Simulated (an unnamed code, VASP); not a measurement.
## KCl in VASP and in the unnamed code

```
K Cl
1.0
     0.00000    3.03933    3.03933
     3.03933    0.00000    3.03933
     3.03933    3.03933    0.00000
K Cl
1 1
Cartesian
  0.0100 0.0100 0.0100
  3.0393 3.0393 3.0393
```

Change from the starting cell: atom 1 moved by [0.01, 0.01, 0.01] A.

Alike in both runs: task single point; functional LDA; k mesh 6 × 6 × 6; no spin polarisation.

```csv
,VASP,unnamed code
version,VASP 6.6.1,unnamed code
potentials or method,"VASP PAW LDA potentials, release 64 (K_sv, Cl), cutoff 520 eV","all-electron LAPW, scalar-relativistic"
occupations,"gaussian, width 0.01 eV",fixed
```

The unnamed code gave:

| Item | Value |
| --- | --- |
| gap on the k mesh at the Fermi level (eV) | 5.11 |
| pressure (GPa) | 0.0 |
| rms of the force components (eV/Å) | 0.018 |

What did VASP give for the same quantities?

gap on the k mesh at the Fermi level (eV): 5.11; pressure (GPa): 0.1; rms of the force components (eV/Å): 0.018.

LDA's correlation is that of Perdew and Zunger in VASP and of Perdew and Wang (1992) in the unnamed code. Atom by atom the forces differ by 0.001 eV/Å (rms over components). The unnamed code ran all-electron here, and VASP with PAW potentials.

Cost of the runs:

- unnamed code: 5.5 s of wall time on 1 thread of an Intel Xeon Platinum 8488C (Sapphire Rapids), started by `dft run input.yaml --threads 1 --pin off --max-ram 3072MiB --backend cpu --events-out ev --progress --plain --runs-dir out`.

Each time is that of a single run on a shared host, so it is rough. A time includes anything else that the run computed. The unnamed code was a development build.
